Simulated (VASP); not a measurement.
Set up this calculation in VASP 6.6.1, as the native input.

```
Task                   : single point
Functional             : revPBE
Potentials or basis    : VASP PAW PBE potentials, release 64 (Co)
Cutoff                 : 520 eV
k mesh                 : 21 × 21 × 14
Occupations            : fermi-dirac, width 0.1 eV
Spin                   : no spin polarisation
Dipole correction      : no
Further INCAR settings : ALGO = Normal; EDIFF = 1e-06; NBANDS = 16
```

The structure of Co lies in POSCAR:

```
Co
1.0
   -2.8876273355      2.5130591591      1.2193678869
    2.5130591591     -2.8876273355      1.2193678869
    2.1097185550      2.1097185550     -1.9053901881
Co
2
Direct
    0.9886644562      0.0113355438      1.0000000000
    0.7613355438      0.2386644562      0.5000000000
```

One way to write it, as run:

INCAR

```
PREC = Accurate ; ENCUT = 520
EDIFF = 1E-6 ; ISMEAR = -1
SIGMA = 0.1 ; LREAL = F
LASPH = T ; NELM = 100
ALGO = Normal ; ISIF = 2
LWAVE = F ; LCHARG = F
GGA = RE ; NBANDS = 16
```

KPOINTS

```
Automatic mesh
0
Gamma
  21 21 14
```

Potentials or basis: VASP PAW PBE potentials, release 64 (Co).

Launch:

```console
$ cat potpaw_PBE.64/Co/POTCAR > POTCAR
$ mpirun -np 1 vasp_std > vasp.out
```

Results of the run:

```yaml
Pressure: -13.9 GPa
Largest_force: 0.147 eV/Å
Band_gap_on_the_k_mesh: zero (bands 9 and 10 overlap by 1.08 eV)
```

Caveat: the cell stands under tension; the PAW data sets were made with another functional, which shifts forces and pressure a little; the run has no spin polarisation.

Wall time 5.9 min on 1 thread of Intel(R) Xeon(R) 6975P-C (Granite Rapids), with other jobs on the host, peak memory 0.62 GiB.
